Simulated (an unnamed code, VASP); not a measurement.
One calculation of Ta2SiOF2, two programs

INCAR

```
SYSTEM = Ta2SiOF2
  PREC = Accurate
  ENCUT = 600
  EDIFF = 1E-6
  ISMEAR = 0
  SIGMA = 0.1
  LREAL = .False.
  LASPH = .True.
  NELM = 60
  ALGO = Fast
  ISIF = 3
  LWAVE = .False.
  LCHARG = .False.
  GGA = PE
  IBRION = 2
  NSW = 90
  EDIFFG = -0.04
```

File KPOINTS:

```
regular mesh
0
Gamma
  6 6 4
  0 0 0
```

The input POSCAR:

```
Ta2SiOF2
1.0
    3.4193902400      0.0000000000      0.0000000000
    0.0000000000      3.4193902400      0.0000000000
    0.0000000000      0.0000000000      5.8463978500
Ta Si O F
2 1 1 2
Direct
    0.5000000000      0.0000000000      0.9940500300
    0.0000000000      0.5000000000      0.9940500300
    0.0000000000      0.0000000000      0.1747010100
    0.5000000000      0.5000000000      0.8326429700
    0.0000000000      0.0000000000      0.6321269900
    0.5000000000      0.5000000000      0.3710280100
```

Input for the unnamed code:

```yaml
crystal:
  lattice:
    - [3.41939024, 0.0, 0.0]
    - [0.0, 3.41939024, 0.0]
    - [0.0, 0.0, 5.84639785]
  atoms:
    - { symbol: Ta, position: [0.5, 0.0, 0.99405003] }
    - { symbol: Ta, position: [0.0, 0.5, 0.99405003] }
    - { symbol: Si, position: [0.0, 0.0, 0.17470101] }
    - { symbol: O, position: [0.5, 0.5, 0.83264297] }
    - { symbol: F, position: [0.0, 0.0, 0.63212699] }
    - { symbol: F, position: [0.5, 0.5, 0.37102801] }
basis:
  ecutwfc: 420
kpoints:
  mp_grid: { grid: [6, 6, 4] }
hamiltonian:
  xc: pbe
scf:
  occupations: { method: gaussian, width: 0.1 }
  lower_state_search: "off"
output:
  forces: true
  stress: true
  eigenvalues: true
relax:
  adjacent_minimum: "off"
  f_tol: 0.04
  max_steps: 70
  cell: { stress_tol: 0.4 }
```

Change from the starting cell: species swapped into the LaGdCl2O2 type (P4mm, No. 99).

Alike in both runs: task relaxation of cell and atoms; functional PBE; k mesh 6 × 6 × 4; occupations gaussian, width 0.1 eV; no spin polarisation.

|  | VASP | unnamed code |
| --- | --- | --- |
| version | VASP 6.6.1 | unnamed code |
| potentials or method | VASP PAW PBE potentials, release 64 (Ta_pv, Si, O, F) | scalar-relativistic, plane waves, PAW |
| plane-wave cutoff (eV) | 600 | 420 |
| valence electrons in the cell | 46 | 50 |

The unnamed code gave:

```
gap on the k mesh at the Fermi level, each at its own relaxed structure (eV)  : none
relaxed volume (Å³/atom)                                                      : 16.35
relaxed length of the cell vector where the two differ most in proportion (Å) : 5.991
```

Which values does VASP return?

gap on the k mesh at the Fermi level, each at its own relaxed structure (eV): none; relaxed volume (Å³/atom): 16.13; relaxed length of the cell vector where the two differ most in proportion (Å): 5.950.

A gap of «none» marks a metal or a gap that the smearing closes. VASP's potentials hold 46 valence electrons a cell and the unnamed code's 50, so a difference there can come from the potentials and not from the codes.

Spin-orbit coupling is off throughout. Noted on VASP's run: the volume moved by over 15 %.

Time and hardware:

- unnamed code: 260 s of wall time on 1 thread of an AMD EPYC (Zen 3), started by `dft run input.yaml --threads 1 --pin off --max-ram 2560MiB --backend cpu --events-out ev --progress --plain --runs-dir out`.

Each run was timed once on a shared host, so it is rough. The unnamed code's time covers its whole relaxation, of 19 steps. The unnamed code was a development build. These times show the scale of the cost.
